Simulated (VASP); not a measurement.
Input of a VASP 6.6.1 run:

Contents of INCAR:

```
SYSTEM = CrNi
ALGO     = Normal         ! electronic algorithm
EDIFF    = 1E-6           ! SCF threshold, eV
ENCUT    = 700            ! plane-wave cutoff, eV
GGA      = PE             ! functional
GGA_COMPAT= .False.      
ISIF     = 2              ! what is computed and relaxed
ISMEAR   = 0              ! smearing method
LASPH    = .True.         ! aspherical terms in the spheres
LCHARG   = .False.        ! write CHGCAR
LREAL    = .False.        ! projectors in reciprocal space
LWAVE    = .False.        ! write WAVECAR
NBANDS   = 23             ! bands
NELM     = 120            ! most SCF steps
PREC     = Accurate       ! precision mode
SIGMA    = 0.1            ! smearing width, eV
```

Contents of KPOINTS:

```
k-points
0
Gamma
  6 6 6
  0 0 0
```

POSCAR

```
CrNi
1.0
    1.2444927944      0.7185082499      4.1478027932
   -1.2444927944      0.7185082499      4.1478027932
    0.0000000000     -1.4370164998      4.1478027932
Cr Ni
1 1
Direct
    0.6500000000      0.0760000000      0.4530000000
    1.1500000000      0.5760000000      0.9530000000
```

Potentials or basis: VASP PAW PBE potentials, release 64 (Cr_sv, Ni_sv_GW).

Launch:

```sh
$ cat potpaw_PBE.64/Cr_sv/POTCAR potpaw_PBE.64/Ni_sv_GW/POTCAR > POTCAR
$ mpirun -np 1 vasp_std > vasp.out
```

Problem. Estimate the band gap on the k mesh.

Solution. Zero (bands 16 and 17 overlap by 0.94 eV).

Problem. Predict the pressure.

Solution. 0.4 GPa.

Stress tensor (GPa, compression positive):
```
-1.06  0.00  0.00
 0.00 -1.06  0.00
 0.00  0.00  3.33
```

Caveat: the k points lie up to 0.49 Å⁻¹ apart, too coarse for converged energies and pressures of a metal; the run has no spin polarisation. Spin polarisation is off, so any magnetic state and its effect on volume and gap are missing.

Timing: the PBE single point behind this (2 atoms in its input) took 97 s on one MPI rank of Intel Xeon Platinum 8375C (Ice Lake). The host was shared, so the time is rough.
